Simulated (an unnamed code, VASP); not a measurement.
**One calculation of W, two programs**

```
W
1.0
     0.00000    1.98708    1.98708
     1.98708    0.00000    1.98708
     1.98708    1.98708    0.00000
W
1
Cartesian
  0.0000 0.0000 0.0000
```

Alike in both runs: functional LDA; k mesh 16 × 16 × 16; occupations fermi-dirac, width 0.15 eV; no spin polarisation.

The unnamed code relaxed the structure, and its values are those at the end. VASP's run is a single point on that final structure, the one shown.

```csv
,VASP,unnamed code
version,VASP 6.6.1,unnamed code
potentials or method,"VASP PAW LDA potentials, release 64 (W_sv)","scalar-relativistic, plane waves, PAW"
plane-wave cutoff (eV),500,420
valence electrons in the cell,14,14
```

The unnamed code gave:

* gap on the k mesh at the Fermi level (eV): none
* pressure (GPa): 0.0

**Question.** Estimate VASP's values.

**Answer.** gap on the k mesh at the Fermi level (eV): none; pressure (GPa): 1.8.

LDA's correlation is that of Perdew and Zunger in VASP and of Perdew and Wang (1992) in the unnamed code. A gap of «none» marks a metal or a gap that the smearing closes.

Spin-orbit coupling is off throughout.

How long it took:

- unnamed code: 2.4 s of wall time on 4 threads of an Intel Xeon Platinum 8259CL (Skylake/Cascade Lake), started by `dft run input.yaml --threads 4 --pin off --max-ram 10240MiB --backend cpu --events-out ev --progress --plain --runs-dir out`.

Each run was timed once on a host shared with other jobs, which can slow it. The unnamed code's time covers its whole relaxation, of 4 steps. The unnamed code was a development build. These times show the scale of the cost.
